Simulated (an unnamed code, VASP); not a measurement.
**CsCl: VASP beside the unnamed code**

Contents of INCAR:

```
ALGO = Normal ; EDIFF = 1E-6
ENCUT = 500 ; GGA = PE
GGA_COMPAT = F ; ISIF = 2
ISMEAR = -1 ; LASPH = T
LCHARG = F ; LREAL = F
LWAVE = F ; NBANDS = 15
NELM = 120 ; PREC = Accurate
SIGMA = 0.02
```

File KPOINTS:

```
k-points
0
Gamma
  6 6 6
```

Contents of POSCAR:

```
CsCl
1.0
    0.0000000000      3.5020953315      3.5020953315
    3.5742384953      0.0000000000      3.5020953315
    3.5742384953      3.5020953315      0.0000000000
Cs Cl
1 1
Direct
    0.0000000000      0.0000000000      0.0000000000
    0.5000000000      0.5000000000      0.5000000000
```

Input for the unnamed code:

```yaml
crystal:
  lattice:
    - [0.0, 3.5020953315, 3.5020953315]
    - [3.5742384953, 0.0, 3.5020953315]
    - [3.5742384953, 3.5020953315, 0.0]
  atoms:
    - { symbol: Cs, position: [0.0, 0.0, 0.0] }
    - { symbol: Cl, position: [0.5, 0.5, 0.5] }
kpoints:
  mp_grid: { grid: [6, 6, 6] }
  band_path:
    path:
      - [0.0, 0.0, 0.0]
      - [0.5, 0.0, 0.5]
      - [0.625, 0.25, 0.625]
      - [0.375, 0.375, 0.75]
      - [0.5, 0.5, 0.5]
      - [0.5, 0.25, 0.75]
    npoints: 1
hamiltonian:
  xc: pbe
scf:
  occupations: { method: fermi_dirac, width: 0.02 }
  n_extra_bands: 4
output:
  forces: true
  stress: true
  eigenvalues: true
```

Change from the starting cell: uniaxial_x strain +2.1%.

Alike in both runs: task single point; functional PBE; k mesh 6 × 6 × 6; occupations fermi-dirac, width 0.02 eV; no spin polarisation.

|  | VASP | unnamed code |
| --- | --- | --- |
| version | VASP 6.6.1 | unnamed code |
| potentials or method | VASP PAW PBE potentials, release 64 (Cs_sv, Cl) | plane waves, PAW |
| plane-wave cutoff (eV) | 500 | 420 |
| valence electrons in the cell | 16 | 16 |

VASP gave:

```
gap on the k mesh at the Fermi level (eV)                     : 4.84
pressure (GPa)                                                : 0.2
traceless stress, the component that is largest in VASP (GPa) : -0.31
```

What did the unnamed code give for the same quantities?

gap on the k mesh at the Fermi level (eV): 4.85; pressure (GPa): 0.1; traceless stress, the component that is largest in VASP (GPa): -0.30.

Neither program's run includes spin-orbit coupling.

How long it took:

- unnamed code: 0.94 s of wall time on 4 threads of an Arm Neoverse V1, started by `dft run input.yaml --threads 4 --pin off --max-ram 5529MiB --backend cpu --events-out ev --progress --plain --runs-dir out`.

Each run was timed once on a host shared with other jobs, which can slow it. A time includes anything else that the run computed. The unnamed code was a development build.
